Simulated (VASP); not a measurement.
# Pd (Fm-3m) in VASP: further runs

The runs below take Pd through elastic constants, with PBEsol, LDA.

Program: VASP 6.6.1. These are calculated values, not measurements. Logs are shortened: lines on timing, memory, paths and dates and some standing lists are left out, and cuts for length are marked.

## (1) The cell of the first run

It takes space group Fm-3m (No. 225, cubic). Conventional cell: a = 3.893 Å, b = 3.893 Å, c = 3.893 Å, α = 90.00°, β = 90.00°, γ = 90.00°. Pd (site symmetry m-3m) has 12 Pd at 2.75 Å within 3.6 Å.

## (2) Elastic constants, PBEsol

File INCAR:

```
SYSTEM = Pd
PREC = Accurate
ENCUT = 600
EDIFF = 1E-8
ISMEAR = -1
SIGMA = 0.05
LREAL = .False.
LASPH = .True.
NELM = 60
ALGO = Fast
ISIF = 3
LWAVE = .False.
LCHARG = .True.
GGA = PS
NBANDS = 11
IBRION = 6
NFREE = 2
POTIM = 0.015
NSW = 1
```

File KPOINTS:

```
regular mesh
0
Gamma
  9 9 9
  0 0 0
```

File POSCAR:

```
Pd
1.0
    0.0000000000      1.9465000000      1.9465000000
    1.9465000000      0.0000000000      1.9465000000
    1.9465000000      1.9465000000      0.0000000000
Pd
1
Direct
    0.0000000000      0.0000000000      0.0000000000
```

Potentials or basis: VASP PAW PBE potentials, release 64 (Pd).

Launch:

```console
$ cat potpaw_PBE.64/Pd/POTCAR > POTCAR
$ mpirun -np 1 vasp_std > vasp.out
```

OUTCAR:

```text
SYSTEM = Pd
   PREC = Accurate
   ENCUT = 600
   EDIFF = 1E-8
   ISMEAR = -1
   LREAL = .False.
   LASPH = .True.
   NELM = 60
   ISIF = 3
   GGA = PS
   IBRION = 6
   NFREE = 2
   POTIM = 0.015
   NSW = 1

 ion  position               nearest neighbor table
   1  0.000  0.000  0.000-

  LATTYP: Found a face centered cubic cell.
 ALAT       =     3.8930000000

  Lattice vectors:

 A1 = (   0.0000000000,   1.9465000000,   1.9465000000)
 A2 = (   1.9465000000,   0.0000000000,   1.9465000000)
 A3 = (   1.9465000000,   1.9465000000,   0.0000000000)

Analysis of symmetry for initial positions (statically):
[... 33 lines left out ...]
                                     Primitive cell

  volume of cell :      14.7500

  direct lattice vectors                    reciprocal lattice vectors
     0.000000000  1.946500000  1.946500000    -0.256871307  0.256871307  0.256871307
     1.946500000  0.000000000  1.946500000     0.256871307 -0.256871307  0.256871307
     1.946500000  1.946500000  0.000000000     0.256871307  0.256871307 -0.256871307

  length of vectors
     2.752766699  2.752766699  2.752766699     0.444914156  0.444914156  0.444914156

  position of ions in fractional coordinates (direct lattice)
     0.000000000  0.000000000  0.000000000

  ion indices of the primitive-cell ions
   primitive index   ion index
                 1           1

----------------------------------------------------------------------------------------

 KPOINTS: regular mesh

Automatic generation of k-mesh.
 Grid dimensions read from file:
 generate k-points for:    9    9    9

 Generating k-lattice:

  Cartesian coordinates                     Fractional coordinates (reciprocal lattice)
    -0.028541256  0.028541256  0.028541256     0.111111111  0.000000000  0.000000000
     0.028541256 -0.028541256  0.028541256     0.000000000  0.111111111  0.000000000
     0.028541256  0.028541256 -0.028541256     0.000000000  0.000000000  0.111111111

  Length of vectors
     0.049434906  0.049434906  0.049434906

  Shift w.r.t. Gamma in fractional coordinates (k-lattice)
     0.000000000  0.000000000  0.000000000

 Subroutine IBZKPT returns following result:
 ===========================================

 Found     35 irreducible k-points:

 Following reciprocal coordinates:
            Coordinates               Weight
  0.000000  0.000000  0.000000      1.000000
  0.111111  0.000000  0.000000      8.000000
  0.222222  0.000000  0.000000      8.000000
  0.333333  0.000000  0.000000      8.000000
  0.444444  0.000000  0.000000      8.000000
  0.111111  0.111111  0.000000      6.000000
[... 16 lines left out ...]
 -0.333333  0.333333  0.000000     12.000000
  0.444444  0.444444  0.000000      6.000000
 [... further k-points ...]
   k-points           NKPTS =     35   k-points in BZ     NKDIM =     35   number of bands    NBANDS=     11
   number of dos      NEDOS =    301   number of ions     NIONS =      1
   total plane-waves  NPLWV =  13824
   dimension x,y,z NGX =    24 NGY =   24 NGZ =   24
   dimension x,y,z NGXF=    48 NGYF=   48 NGZF=   48
   ions per type =               1
   NGX,Y,Z   is equivalent  to a cutoff of  14.49, 14.49, 14.49 a.u.
   NGXF,Y,Z  is equivalent  to a cutoff of  28.99, 28.99, 28.99 a.u.
 SYSTEM =  Pd
   PREC   = accura    normal or accurate (medium, high low for compatibility)
   ISTART =      0    job   : 0-new  1-cont  2-samecut
   ICHARG =      2    charge: 1-file 2-atom 10-const
   ISPIN  =      1    spin polarized calculation?
   LNONCOLLINEAR =      F non collinear calculations
   LSORBIT =      F    spin-orbit coupling
   LASPH  =      T    aspherical Exc in radial PAW
   ENCUT  =  600.0 eV  44.10 Ry    6.64 a.u.   5.50  5.50  5.50*2*pi/ulx,y,z
   NELM   =     60;   NELMIN=  2; NELMDL= -5     # of ELM steps
   EDIFF  = 0.1E-07   stopping-criterion for ELM
   LREAL  =      F    real-space projection
   EDIFFG = 0.1E-06   stopping-criterion for IOM
   NSW    =     49    number of steps for IOM
   IBRION =      6    ionic relax: 0-MD 1-quasi-New 2-CG
   NFREE  =      2    steps in history (QN), initial steepest desc. (CG)
   ISIF   =      3    stress and relaxation
   ISYM   =      2    0-nonsym 1-usesym 2-fastsym
   POTIM  = 0.0150    time-step for ionic-motion
   TEBEG  =    0.0;   TEEND  =   0.0 temperature during run
   PSTRESS=    0.0 pullay stress
   NELECT =      10.0000    total number of electrons
   NUPDOWN=      -1.0000    fix difference up-down
   EMIN   =  10.00;   EMAX   =-10.00  energy-range for DOS
   EFERMI =   0.00;   METHOD = LEGACY
   ISMEAR =    -1;   SIGMA  =   0.05  broadening in eV -4-tet -1-fermi 0-gaus
   EFERMI_NEDOS =   21; number of points for ismear=-14 and -15
   IALGO  =     68    algorithm
   IMIX   =      4    mixing-type and parameters
     AMIX     =   0.40;   BMIX     =  1.00
     AMIX_MAG =   1.60;   BMIX_MAG =  1.00
  volume/ion in A,a.u.               =      14.75        99.54
  Fermi-wavevector in a.u.,A,eV,Ry     =   1.438171  2.717748 28.141404  2.068335
  Thomas-Fermi vector in A             =   2.557167
   LORBIT       =      0    0 simple, 1 ext, 2 COOP (PROOUT), +10 PAW based schemes
   GGA     = PS    functional components
   LHFCALC =     F    Hartree Fock is set to
   AEXX    =    0.0000 exact exchange contribution
   IVDW    =     0    specifies the selected vdW correction
   LEPSILON=     F    determine dielectric tensor
   LRPA    =     F    only Hartree local field effects (RPA)
 finite differences with symmetry
 non-spin polarized calculation
 RMM-DIIS sequential band-by-band and
  energy-cutoff  :      600.00
  volume of cell :       14.75
 maximum number of plane-waves:       531
 NGX is ok and might be reduce to    24
   NGX = 11   NGY = 11   NGZ = 11

--------------------------------------- Ionic step        1  -------------------------------------------

 number of electron      10.0000000 magnetization

 number of electron       9.9999999 magnetization

 Free energy of the ion-electron system (eV)
  ---------------------------------------------------
  ext. energy  EPLUGINS =         0.00000000
  ---------------------------------------------------
  free energy    TOTEN  =        -5.97493254 eV

  energy without entropy =       -5.95661772  energy(sigma->0) =       -5.96577513

------------------------ aborting loop because EDIFF is reached ----------------------------------------

  FORCE on cell =-STRESS in cart. coord.  units (eV):
  Direction    XX          YY          ZZ          XY          YZ          ZX
  --------------------------------------------------------------------------------------
  -------------------------------------------------------------------------------------
  Total       -0.3073185     -0.3073185     -0.3073185      0.0000000     -0.0000000      0.0000000
  in kB      -33.3815122    -33.3815122    -33.3815122      0.0000000     -0.0000000      0.0000000
  external PRESSURE =     -33.3815122 kB  Pullay stress =       0.0000000 kB
[... 86 lines left out ...]
  FREE ENERGIE OF THE ION-ELECTRON SYSTEM (eV)
  ---------------------------------------------------
  free  energy   TOTEN  =        -5.9769424394 eV

  energy  without entropy=       -5.9589428589  energy(sigma->0) =       -5.96794265

[... ionic steps 4 to 12 ...]

--------------------------------------- Ionic step       13  -------------------------------------------

 number of electron       9.9999999 magnetization

------------------------ aborting loop because EDIFF is reached ----------------------------------------

  FORCE on cell =-STRESS in cart. coord.  units (eV):
  Direction    XX          YY          ZZ          XY          YZ          ZX
  --------------------------------------------------------------------------------------
  -------------------------------------------------------------------------------------
  Total       -0.3027624     -0.3109577     -0.3006838      0.0000000      0.0000000      0.0986194
  in kB      -32.8866253    -33.7768097    -32.6608426      0.0000000      0.0000000     10.7122222
  external PRESSURE =     -33.1080925 kB  Pullay stress =       0.0000000 kB
[... 55 lines left out ...]
  energy  without entropy=       -5.9566182117  energy(sigma->0) =       -5.96577559

--------------------------------------- Ionic step       15  -------------------------------------------

 number of electron      10.0000000 magnetization

 Free energy of the ion-electron system (eV)
  ---------------------------------------------------
  ext. energy  EPLUGINS =         0.00000000
  ---------------------------------------------------
  free energy    TOTEN  =        -5.97493298 eV

  energy without entropy =       -5.95661821  energy(sigma->0) =       -5.96577559

 E-fermi :   9.5821     XC(G=0): -13.3834

 val. band max:        9.5660322465   @ k =   0.4444   0.1111   0.0000
 cond. band min:       9.6077332323   @ k =  -0.4444   0.3333   0.0000
 fundamental gap:      0.0417009858
 Fermi energy:         9.5820978679

 k-point     1 :       0.0000    0.0000    0.0000
  band No.  band energies     occupation
      1       2.3807      2.00000
      2       6.7452      2.00000
      3       6.7452      2.00000
      4       6.7452      2.00000
      5       8.3790      2.00000
      6       8.3790      2.00000
      7      26.7480      0.00000
      8      31.5196      0.00000
      9      31.5196      0.00000
     10      31.5196      0.00000
     11      35.6538      0.00000
[... 309 lines left out ...]
 k-point    24 :       0.4444    0.4444    0.0000
  band No.  band energies     occupation
      1       4.2579      2.00000
      2       4.5271      2.00000
      3       9.5208      1.54634
      4       9.7478      0.07014
      5       9.7478      0.07014
      6      12.1769      0.00000
      7      21.1946      0.00000
      8      23.0385      0.00000
      9      23.0385      0.00000
     10      31.0380      0.00000
     11      31.1294      0.00000

 [... further k-points ...]
[... 5 lines left out ...]
  --------------------------------------------------------------------------------------
  -------------------------------------------------------------------------------------
  Total       -0.3077623     -0.3077623     -0.3077623      0.0000000     -0.0000000      0.0000000
  in kB      -33.4297182    -33.4297182    -33.4297182      0.0000000     -0.0000000      0.0000000
  external PRESSURE =     -33.4297182 kB  Pullay stress =       0.0000000 kB
[... 16 lines left out ...]
  FREE ENERGIE OF THE ION-ELECTRON SYSTEM (eV)
  ---------------------------------------------------
  free  energy   TOTEN  =        -5.9749329769 eV

  energy  without entropy=       -5.9566182094  energy(sigma->0) =       -5.96577559

 INTERNAL STRAIN TENSORS FROM STRAINED CELLS
 ============================================

 INTERNAL STRAIN TENSOR FOR ION    1 for displacements in x,y,z  (eV/Angst):
          X           Y           Z          XY          YZ          ZX
  --------------------------------------------------------------------------------
  x     0.00000    -0.00000    -0.00000     0.00000     0.00000    -0.00000
  y    -0.00000     0.00000    -0.00000     0.00000     0.00000     0.00000
  z     0.00000    -0.00000     0.00000    -0.00000     0.00000    -0.00000

 INTERNAL STRAIN TENSORS FROM DISPLACED ATOMS
 ============================================

 INTERNAL STRAIN TENSOR FOR ION    1 for displacements in x,y,z  (eV/Angst):
          X           Y           Z          XY          YZ          ZX
  --------------------------------------------------------------------------------
  x     0.00000     0.00000     0.00000     0.00000     0.00000     0.00000
  y     0.00000     0.00000     0.00000     0.00000     0.00000     0.00000
  z     0.00000     0.00000     0.00000     0.00000     0.00000     0.00000

 Eigenvectors and eigenvalues of the dynamical matrix
 ----------------------------------------------------

   1 f/i=    0.000000 THz     0.000000 2PiTHz    0.000000 cm-1     0.000000 meV
             X         Y         Z           dx          dy          dz
      0.000000  0.000000  0.000000     1.000000    0.000000    0.000000

   2 f/i=    0.000000 THz     0.000000 2PiTHz    0.000000 cm-1     0.000000 meV
             X         Y         Z           dx          dy          dz
      0.000000  0.000000  0.000000     0.000000    1.000000    0.000000

   3 f/i=    0.000000 THz     0.000000 2PiTHz    0.000000 cm-1     0.000000 meV
             X         Y         Z           dx          dy          dz
      0.000000  0.000000  0.000000     0.000000    0.000000    1.000000

--------------------------------------------------------------------------------------------------------

 ELASTIC MODULI CONTR FROM IONIC RELAXATION (kBar)
 Direction    XX          YY          ZZ          XY          YZ          ZX
 --------------------------------------------------------------------------------
 XX           0.0000      0.0000      0.0000      0.0000      0.0000      0.0000
 YY           0.0000      0.0000      0.0000      0.0000      0.0000      0.0000
 ZZ           0.0000      0.0000      0.0000      0.0000      0.0000      0.0000
 XY           0.0000      0.0000      0.0000      0.0000      0.0000      0.0000
 YZ           0.0000      0.0000      0.0000      0.0000      0.0000      0.0000
 ZX           0.0000      0.0000      0.0000      0.0000      0.0000      0.0000
 --------------------------------------------------------------------------------

 TOTAL ELASTIC MODULI (kBar)
 Direction    XX          YY          ZZ          XY          YZ          ZX
 --------------------------------------------------------------------------------
 XX        2482.6475   1642.6024   1642.6024      0.0000     -0.0000     -0.0000
 YY        1642.6024   2482.6475   1642.6024      0.0000      0.0000      0.0000
 ZZ        1642.6024   1642.6024   2482.6475      0.0000      0.0000      0.0000
 XY           0.0000      0.0000      0.0000    714.2981      0.0000      0.0000
 YZ          -0.0000      0.0000      0.0000      0.0000    714.2981      0.0000
 ZX          -0.0000      0.0000      0.0000      0.0000      0.0000    714.2981
 --------------------------------------------------------------------------------
```

Wall time 6.3 min (1 thread of AMD EPYC 7R43 (Zen 3), shared host); peak memory 0.2 GiB.

What came out:

- Elastic constants C11, C12, C44: 245, 161, 71 GPa
- Voigt bulk modulus: 189 GPa

Elastic tensor in Voigt notation (GPa, in the Cartesian axes of the cell as first typed):
```
245 161 161   0   0   0
161 245 161   0   0   0
161 161 245   0   0   0
  0   0   0  71   0   0
  0   0   0   0  71   0
  0   0   0   0   0  71
```

Clamped-ion elastic tensor (GPa):
```
245 161 161   0   0   0
161 245 161   0   0   0
161 161 245   0   0   0
  0   0   0  71   0   0
  0   0   0   0  71   0
  0   0   0   0   0  71
```

Pressure term: the cell is under a tension of 3.3 GPa (a pressure of −3.3 GPa), the mean of the first three numbers on the first "in kB" line of OUTCAR. With IBRION = 6, VASP's tables follow a convention in which the nine constants of the upper-left block (C11, C12, …, C33) lack the cell's pressure, while stability, moduli and sound speeds follow from the slopes of stress against strain, which include it. So 3.3 GPa was taken from those nine, and the others, such as C44, are unchanged. That makes C11 245 GPa in place of 248, and the Voigt bulk modulus 189 GPa in place of 192. The table in the OUTCAR excerpt is as VASP printed it.

Caveat: the cell is under stress, which shifts elastic constants; the PAW data sets were made with another functional, which shifts forces and pressure a little.

## (3) Elastic constants, LDA

File INCAR:

```
SYSTEM = Pd
PREC     = Accurate       ! precision mode
ENCUT    = 600            ! plane-wave cutoff, eV
EDIFF    = 1E-8           ! SCF threshold, eV
ISMEAR   = -1             ! smearing method
SIGMA    = 0.05           ! smearing width, eV
LREAL    = .FALSE.        ! projectors in reciprocal space
LASPH    = .TRUE.         ! aspherical terms in the spheres
NELM     = 100            ! most SCF steps
ALGO     = Fast           ! electronic algorithm
ISIF     = 3              ! what is computed and relaxed
LWAVE    = .FALSE.        ! write WAVECAR
LCHARG   = .TRUE.         ! write CHGCAR
GGA      = CA             ! functional
NBANDS   = 11             ! bands
IBRION   = 6              ! ionic algorithm
NFREE    = 2            
POTIM    = 0.015          ! step
NSW      = 1              ! ionic steps
```

File KPOINTS:

```
Automatic mesh
0
G
  9 9 9
  0 0 0
```

POSCAR is that of step 2.

Potentials or basis: VASP PAW LDA potentials, release 64 (Pd).

Launch:

```console
$ cat potpaw_LDA.64/Pd/POTCAR > POTCAR
$ mpirun -np 1 vasp_std > vasp.out
```

Wall time 94 s (1 thread of Intel Xeon 6975P-C (Granite Rapids), shared host); peak memory 0.2 GiB.

Results (log left out):

```
Elastic constants C11, C12, C44 : 236, 154, 66 GPa
Voigt bulk modulus              : 182 GPa
```

Elastic tensor in Voigt notation (GPa, in the Cartesian axes of the cell as first typed):
```
236 154 154   0   0   0
154 236 154   0   0   0
154 154 236   0   0   0
  0   0   0  66   0   0
  0   0   0   0  66   0
  0   0   0   0   0  66
```

Clamped-ion elastic tensor (GPa):
```
236 154 154   0   0   0
154 236 154   0   0   0
154 154 236   0   0   0
  0   0   0  66   0   0
  0   0   0   0  66   0
  0   0   0   0   0  66
```

Pressure term: here the cell is under a tension of 8.6 GPa (a pressure of −8.6 GPa), so 8.6 GPa was taken from the nine constants of the upper-left block (C11, C12, …, C33). That makes C11 236 GPa in place of 245, and the Voigt bulk modulus 182 GPa in place of 190.

Caveat: the cell is under stress, which shifts elastic constants.
